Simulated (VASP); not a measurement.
# Hf3SnS4 (P4/mmm) in VASP: single point with PBE

Aim: the single point of Hf3SnS4 with PBE.

All numbers are computed with VASP 6.6.1; they aren't measurements. Logs are shortened: lines on timing, memory, paths and dates and some standing lists are left out, and cuts for length are marked.

## Step 1: The cell of the first run

Symmetry: P4/mmm, No. 123, tetragonal system. Conventional cell: a = 3.233 Å, b = 3.233 Å, c = 14.193 Å, α = 90.00°, β = 90.00°, γ = 90.00°. Hf (site symmetry 4mm) has 8 S at 2.64 to 2.87 Å and 5 Hf at 3.23 to 3.28 Å within 3.5 Å. Within 3.6 Å of Hf (site symmetry 4/mmm) lie 8 S at 2.75 Å and 6 Hf at 3.23 to 3.28 Å. Sn (site symmetry 4/mmm) has 4 Sn at 3.23 Å and 8 S at 3.39 Å and 2 Hf at 3.82 Å within 4.3 Å. S (site symmetry 4mm) has 4 Hf at 2.64 Å and 5 S at 3.05 to 3.23 Å and 4 Sn at 3.39 Å within 3.5 Å. S (site symmetry 4mm) has 8 Hf at 2.75 to 2.87 Å and 6 S at 3.05 to 3.23 Å within 3.6 Å.

The cell was generated, and may not be a known phase.

## Step 2: Single point, PBE

Input file INCAR:

```
SYSTEM = Hf3SnS4
PREC = Accurate
ENCUT = 500
EDIFF = 1E-6
ISMEAR = 0
SIGMA = 0.15
LREAL = .FALSE.
LASPH = .TRUE.
NELM = 120
ALGO = Normal
ISIF = 2
LWAVE = .FALSE.
LCHARG = .FALSE.
GGA = PE
NBANDS = 44
GGA_COMPAT = .FALSE.
```

Input file KPOINTS:

```
regular mesh
0
G
  4 4 1
  0 0 0
```

Input file POSCAR:

```
Hf3SnS4
1.0
    3.2325493839      0.0000000000      0.0000000000
    0.0000000000      3.2325493839      0.0000000000
    0.0000000000      0.0000000000     14.1929845194
Hf Sn S
3 1 4
Direct
    0.5000000000      0.5000000000      0.2692344748
    0.5000000000      0.5000000000      0.5000000000
    0.5000000000      0.5000000000      0.7307655252
    0.5000000000      0.5000000000      0.0000000000
    0.0000000000      0.0000000000      0.8233927240
    0.0000000000      0.0000000000      0.1766072760
    0.0000000000      0.0000000000      0.3918345976
    0.0000000000      0.0000000000      0.6081654024
```

Potentials or basis: VASP PAW PBE potentials, release 64 (Hf_pv, Sn_d, S).

The run is started by

```bash
$ cat potpaw_PBE.64/Hf_pv/POTCAR potpaw_PBE.64/Sn_d/POTCAR potpaw_PBE.64/S/POTCAR > POTCAR
$ mpirun -np 1 vasp_std > vasp.out
```

OUTCAR:

```text
SYSTEM = Hf3SnS4
   PREC = Accurate
   ENCUT = 500
   EDIFF = 1E-6
   ISMEAR = 0
   LREAL = .FALSE.
   LASPH = .TRUE.
   NELM = 120
   ISIF = 2
   GGA = PE

 ion  position               nearest neighbor table
   1  0.500  0.500  0.269-   6 2.64   6 2.64   6 2.64   6 2.64   7 2.87   7 2.87   7 2.87   7 2.87
                             2 3.28
   2  0.500  0.500  0.500-   7 2.75   8 2.75   7 2.75   8 2.75   7 2.75   8 2.75   7 2.75   8 2.75
                             1 3.28   3 3.28
   3  0.500  0.500  0.731-   5 2.64   5 2.64   5 2.64   5 2.64   8 2.87   8 2.87   8 2.87   8 2.87
                             2 3.28
   4  0.500  0.500  0.000-
   5  0.000  0.000  0.823-   3 2.64   3 2.64   3 2.64   3 2.64
   6  0.000  0.000  0.177-   1 2.64   1 2.64   1 2.64   1 2.64
   7  0.000  0.000  0.392-   2 2.75   2 2.75   2 2.75   2 2.75   1 2.87   1 2.87   1 2.87   1 2.87

   8  0.000  0.000  0.608-   2 2.75   2 2.75   2 2.75   2 2.75   3 2.87   3 2.87   3 2.87   3 2.87

  LATTYP: Found a simple tetragonal cell.
 ALAT       =     3.2325493839
 C/A-ratio  =     4.3906473912

  Lattice vectors:

 A1 = (   3.2325493839,   0.0000000000,   0.0000000000)
 A2 = (   0.0000000000,   3.2325493839,   0.0000000000)
 A3 = (   0.0000000000,   0.0000000000,  14.1929845194)

Analysis of symmetry for initial positions (statically):
=====================================================================
 Subroutine PRICEL returns:
 Original cell was already a primitive cell.

 Routine SETGRP: Setting up the symmetry group for a
 simple tetragonal supercell.

 Subroutine GETGRP returns: Found 16 space group operations
 (whereof 16 operations were pure point group operations)
 out of a pool of 16 trial point group operations.

The static configuration has the point symmetry D_4h.

Analysis of symmetry for dynamics (positions and initial velocities):
=====================================================================
 Subroutine PRICEL returns:
 Original cell was already a primitive cell.

 Routine SETGRP: Setting up the symmetry group for a
 simple tetragonal supercell.

 Subroutine GETGRP returns: Found 16 space group operations
 (whereof 16 operations were pure point group operations)
 out of a pool of 16 trial point group operations.

The dynamic configuration has the point symmetry D_4h.

 Subroutine INISYM returns: Found 16 space group operations
 (whereof 16 operations are pure point group operations),
 and found     1 'primitive' translations

[... 94 lines left out ...]
   ISYM   =      2    0-nonsym 1-usesym 2-fastsym
   POTIM  = 0.5000    time-step for ionic-motion
   TEBEG  =    0.0;   TEEND  =   0.0 temperature during run
   PSTRESS=    0.0 pullay stress
   NELECT =      68.0000    total number of electrons
   NUPDOWN=      -1.0000    fix difference up-down
   EMIN   =  10.00;   EMAX   =-10.00  energy-range for DOS
   EFERMI =   0.00;   METHOD = LEGACY
   ISMEAR =     0;   SIGMA  =   0.15  broadening in eV -4-tet -1-fermi 0-gaus
   EFERMI_NEDOS =   21; number of points for ismear=-14 and -15
   IALGO  =     38    algorithm
   IMIX   =      4    mixing-type and parameters
     AMIX     =   0.40;   BMIX     =  1.00
     AMIX_MAG =   1.60;   BMIX_MAG =  1.00
  volume/ion in A,a.u.               =      18.54       125.10
  Fermi-wavevector in a.u.,A,eV,Ry     =   1.262379  2.385551 21.682256  1.593601
  Thomas-Fermi vector in A             =   2.395790
   LORBIT       =      0    0 simple, 1 ext, 2 COOP (PROOUT), +10 PAW based schemes
   GGA     = PE    functional components
   LHFCALC =     F    Hartree Fock is set to
   AEXX    =    0.0000 exact exchange contribution
   IVDW    =     0    specifies the selected vdW correction
   LEPSILON=     F    determine dielectric tensor
   LRPA    =     F    only Hartree local field effects (RPA)
 non-spin polarized calculation
 Gauss-broadening in eV      SIGMA  =   0.15
  energy-cutoff  :      500.00
  volume of cell :      148.31
 maximum number of plane-waves:      3800
 NGX is ok and might be reduce to    24
   NGX = 11   NGY = 11   NGZ = 51

 number of electron      68.0000006 magnetization

 Free energy of the ion-electron system (eV)
  ---------------------------------------------------
  ext. energy  EPLUGINS =         0.00000000
  ---------------------------------------------------
  free energy    TOTEN  =       -58.25422145 eV

  energy without entropy =      -58.25166410  energy(sigma->0) =      -58.25294277

 E-fermi :   7.5903     XC(G=0): -11.2196

 val. band max:        7.3307004248   @ k =   0.5000   0.2500   0.0000
 cond. band min:       7.8444212775   @ k =   0.2500   0.2500   0.0000
 fundamental gap:      0.5137208528
 Fermi energy:         7.5902949653

 k-point     1 :       0.0000    0.0000    0.0000
  band No.  band energies     occupation
      1     -23.7770      2.00000
      2     -23.6671      2.00000
      3     -23.5263      2.00000
      4     -23.4998      2.00000
      5     -23.4998      2.00000
      6     -23.4123      2.00000
[... 271 lines left out ...]
     43      12.3121      0.00000
     44      12.3121      0.00000

------------------------ aborting loop because EDIFF is reached ----------------------------------------

  FORCE on cell =-STRESS in cart. coord.  units (eV):
  Direction    XX          YY          ZZ          XY          YZ          ZX
  --------------------------------------------------------------------------------------
  -------------------------------------------------------------------------------------
  Total       -1.1761270     -1.1761270     -0.9611257      0.0000000      0.0000000      0.0000000
  in kB      -12.7057631    -12.7057631    -10.3830922      0.0000000      0.0000000      0.0000000
  external PRESSURE =     -11.9315395 kB  Pullay stress =       0.0000000 kB

 VOLUME and BASIS-vectors are now :
 -----------------------------------------------------------------------------
  energy-cutoff  :      500.00
  volume of cell :      148.31
      direct lattice vectors                 reciprocal lattice vectors
     3.232549384  0.000000000  0.000000000     0.309353356  0.000000000  0.000000000
     0.000000000  3.232549384  0.000000000     0.000000000  0.309353356  0.000000000
     0.000000000  0.000000000 14.192984519     0.000000000  0.000000000  0.070457345

 POSITION                                       TOTAL-FORCE (eV/Angst)
 -----------------------------------------------------------------------------------
      1.61627      1.61627      3.82124         0.000000     -0.000000     -0.025673
      1.61627      1.61627      7.09649         0.000000      0.000000     -0.000000
      1.61627      1.61627     10.37174        -0.000000     -0.000000      0.025673
      1.61627      1.61627      0.00000         0.000000      0.000000     -0.000000
      0.00000      0.00000     11.68640         0.000000      0.000000     -0.100130
      0.00000      0.00000      2.50658         0.000000      0.000000      0.100130
      0.00000      0.00000      5.56130         0.000000      0.000000      0.024447
      0.00000      0.00000      8.63168         0.000000      0.000000     -0.024447
 -----------------------------------------------------------------------------------
    total drift:                                0.000000     -0.000000     -0.000000

  FREE ENERGIE OF THE ION-ELECTRON SYSTEM (eV)
  ---------------------------------------------------
  free  energy   TOTEN  =       -58.2542214488 eV

  energy  without entropy=      -58.2516640984  energy(sigma->0) =      -58.25294277
```

It took 53 s on 1 thread of Intel Xeon 8481C, shared host; peak memory 0.25 GiB.

What came out:

```
Free energy            : -58.2542 eV
Pressure               : -1.2 GPa
Largest force          : 0.100 eV/Å
Band gap on the k mesh : zero (bands 34 and 35 overlap by 1.06 eV)
```

Forces in eV/Å, atoms in the order of the input:
```
Hf   0.000  0.000 -0.026
Hf   0.000  0.000  0.000
Hf   0.000  0.000  0.026
Sn   0.000  0.000  0.000
S    0.000  0.000 -0.100
S    0.000  0.000  0.100
S    0.000  0.000  0.024
S    0.000  0.000 -0.024
```

Stress tensor (GPa, compression positive):
```
-1.27  0.00  0.00
 0.00 -1.27  0.00
 0.00  0.00 -1.04
```

Caveat: the k points lie up to 0.49 Å⁻¹ apart, too coarse for converged energies and pressures of a metal; spin-orbit coupling is left out, which moves the levels of the heavy elements.

The gap in the log of VASP goes by the Fermi energy; the results here count the filled bands.